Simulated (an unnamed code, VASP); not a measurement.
**Ta2PtS4: VASP beside the unnamed code**

```
Ta Pt S
1.0
     8.16466    0.00000    0.00000
     0.00000    8.16466    0.00000
     0.00000    0.00000    3.27455
Ta Pt S
2 1 4
Cartesian
  4.0823 0.0000 0.0000
  0.0000 4.0823 0.0000
  4.0823 4.0823 1.6373
  6.4421 4.0823 1.6373
  1.7225 4.0823 1.6373
  4.0823 6.4421 1.6373
  4.0823 1.7225 1.6373
```

Alike in both runs: functional PBE; k mesh 2 × 2 × 6; occupations gaussian, width 0.1 eV; no spin polarisation.

The unnamed code relaxed the structure, and its values are those at the end. VASP's run is a single point on that final structure, the one shown.

|  | VASP | unnamed code |
| --- | --- | --- |
| version | VASP 6.6.1 | unnamed code |
| potentials or method | VASP PAW PBE potentials, release 64 (Ta_pv, Pt, S) | scalar-relativistic, plane waves, PAW |
| plane-wave cutoff (eV) | 520 | 420 |
| valence electrons in the cell | 56 | 68 |

|  | VASP | unnamed code | unnamed code less VASP |
| --- | --- | --- | --- |
| gap on the k mesh at the Fermi level (eV) | none | none | - |
| pressure (GPa) | 0.0 | 0.0 | 0.00 |
| rms of the force components (eV/Å) | 0.022 | 0.012 | -0.0097 |

A gap of «none» marks a metal or a gap that the smearing closes. VASP's potentials hold 56 valence electrons a cell and the unnamed code's 68, so a difference there can come from the potentials and not from the codes.

The k mesh is coarse, so the values compare programs but aren't converged. Spin-orbit coupling is off throughout.

Run times:

|  | VASP | unnamed code |
| --- | --- | --- |
| wall time | not given | 22 s |
| run on | 1 core | 1 thread |
| processor | Intel Xeon 8259CL | AMD EPYC 7B13 (Zen 3) |
| launch command | `mpirun -np 1 vasp_std > vasp.out` | `dft run input.yaml --threads 1 --pin off --max-ram 2560MiB --backend cpu --events-out ev --progress --plain --runs-dir out` |

Each time is that of a single run on a shared host, so it is rough. The unnamed code's time covers its whole relaxation, of 4 steps. The unnamed code was a development build. These times show the scale of the cost.
